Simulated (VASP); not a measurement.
Runs of VASP 6.6.1 on YCu2S2. It takes space group P-3m1 (No. 164, trigonal). The conventional cell has a = 3.927 Å, b = 3.927 Å, c = 6.414 Å, α = 90.00°, β = 90.00°, γ = 120.00°. Y (site symmetry -3m) has 6 S at 2.84 Å and 6 Cu at 3.15 Å within 3.7 Å. Within 3.2 Å of Cu (site symmetry 3m) lie 4 S at 2.32 to 2.51 Å and 3 Cu at 3.04 Å and 3 Y at 3.15 Å. S (site symmetry 3m) has 4 Cu at 2.32 to 2.51 Å and 3 Y at 2.84 Å within 3.1 Å. 

```tsv
level	spin	U	k mesh	cutoff (eV)	smearing	gap on the mesh (eV)	pressure (GPa)	largest force (eV/Å)
r2SCAN	off	-	3 × 3 × 2	660	gaussian 0.048 eV	none	-1.6	0.18
PBE	off	-	4 × 1 × 1, shifted	600	fermi-dirac 0.272114 eV	none	(a)	0.14
PBE	off	-	3 × 3 × 1	600	fermi-dirac 0.024 eV	none	(b)	0.15
PBEsol+U	off	Y d U = 9.8 eV	3 × 3 × 2	600	gaussian 0.1 eV	none	6.6	0.50
PBE+U	off	Y d U = 2.8 eV	3 × 3 × 1	600	methfessel-paxton 0.18 eV	none	4.4	0.24
PBE	collinear	-	6 × 6 × 2	600	gaussian 0.1 eV	none	0.3	0.09
```

Alike in all rows: task single point; potentials or basis VASP PAW PBE potentials, release 64 (Y_sv, Cu, S); cell as given.

Fill in the values left out.

(a) 0.9; (b) 1.5.

Caveats: all runs use coarse meshes; the PAW data sets were made with another functional, which shifts forces and pressure a little (at least some runs); U without spin polarisation on a metal has little footing (at least some runs); so wide a smearing shifts energies and pressures (at least some runs).

A k mesh can miss the band edges, and the runs leave out spin-orbit coupling on Y.

A gap of «none» marks levels without a gap at the run's occupations.

Wall-clock times with 5 atoms in the input: PBEsol+U single point, 54 s; PBE+U single point, 55 s; PBE single point (3 runs), 54 s to 4.4 min each; r2SCAN single point, 4.8 min. They ran on one MPI rank of Intel Xeon 8259CL. Launch command: `mpirun -np 1 vasp_std > vasp.out`. Each time covers all that its run computed. The hosts were shared with other jobs, which can slow a run.
